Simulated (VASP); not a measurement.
Wanted: the native input for a VASP 6.6.1 run.

| Property | Result |
| --- | --- |
| Task | single point |
| Functional | PBEsol |
| Potentials or basis | VASP PAW PBE potentials, release 64 (Co) |
| Cutoff | 600 eV |
| k mesh | 11 × 11 × 11 |
| Occupations | fermi-dirac, width 0.1 eV |
| Spin | no spin polarisation |
| Dipole correction | no |
| Further INCAR settings | ALGO = Normal; EDIFF = 1e-06; NBANDS = 16 |

The structure of Co lies in POSCAR:

```
Co
1.0
    0.0000000000      2.4244204375      2.4244204375
    2.4244204375      0.0000000000      2.4244204375
    2.4244204375      2.4244204375      0.0000000000
Co
2
Direct
    0.1250000000      0.1250000000      0.1250000000
    0.8750000000      0.8750000000      0.8750000000
```

This isn't the form of Co at room conditions, which is hcp.

One way to write it, as run:

INCAR

```
PREC = Accurate
ENCUT = 600
EDIFF = 1E-6
ISMEAR = -1
SIGMA = 0.1
LREAL = False
LASPH = True
NELM = 120
ALGO = Normal
ISIF = 2
LWAVE = False
LCHARG = False
GGA = PS
NBANDS = 16
GGA_COMPAT = False
```

KPOINTS

```
regular mesh
0
Gamma
  11 11 11
```

Potentials or basis: VASP PAW PBE potentials, release 64 (Co).

Launch:

```sh
$ cat potpaw_PBE.64/Co/POTCAR > POTCAR
$ mpirun -np 1 vasp_std > vasp.out
```

It gave:

```yaml
Pressure: -1.5 GPa
Band_gap_on_the_k_mesh: zero (bands 9 and 10 overlap by 0.72 eV)
```

Caveat: the PAW data sets were made with another functional, which shifts forces and pressure a little; the run has no spin polarisation.

It took 16 s on 1 thread of AMD EPYC 9R45 96-Core Processor (Zen 5), with other jobs on the host, peak memory 0.14 GiB.
